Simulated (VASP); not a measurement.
Runs of VASP 6.6.1 on GaN. The structure is that of space group Pm-3m (No. 221), or close to it. The cells are those of the table. 

```csv
level,cell,k mesh,smearing,gap on the mesh (eV),pressure (GPa)
PBEsol,"a = 2.769 Å, 2 atoms",6 × 6 × 6,gaussian 0.05 eV,none,-9.7
PBEsol,"a = 2.658 Å, 2 atoms",16 × 16 × 16,fermi-dirac 0.15 eV,none,10.1
PBEsol+D4,"a = 2.658 Å, 2 atoms",16 × 16 × 16,fermi-dirac 0.15 eV,none,(a)
PBEsol,"a = 2.704 Å, 2 atoms",6 × 6 × 6,gaussian 0.05 eV,none,0.1
```

Alike in all rows: potentials or basis VASP PAW PBE potentials, release 64 (Ga_d, N); no spin polarisation; cutoff (eV) 600.

Problem. Estimate the missing entries.

Solution. (a) 6.1.

Caveats: some runs use coarse meshes; the PAW data sets were made with another functional, which shifts forces and pressure a little; the cell stands under pressure (at least some runs).

A k mesh can miss the band edges, and the runs leave out spin-orbit coupling on Ga.

A gap of «none» marks levels without a gap at the run's occupations.

Wall time of the runs with 2 atoms in the input: PBEsol single point (3 runs), 6.1 to 27 s each; PBEsol+D4 single point, 30 s. They ran on one MPI rank of Intel Xeon Platinum 8259CL (Skylake/Cascade Lake). Each time covers all that its run computed. The hosts were shared with other jobs, which can slow a run.
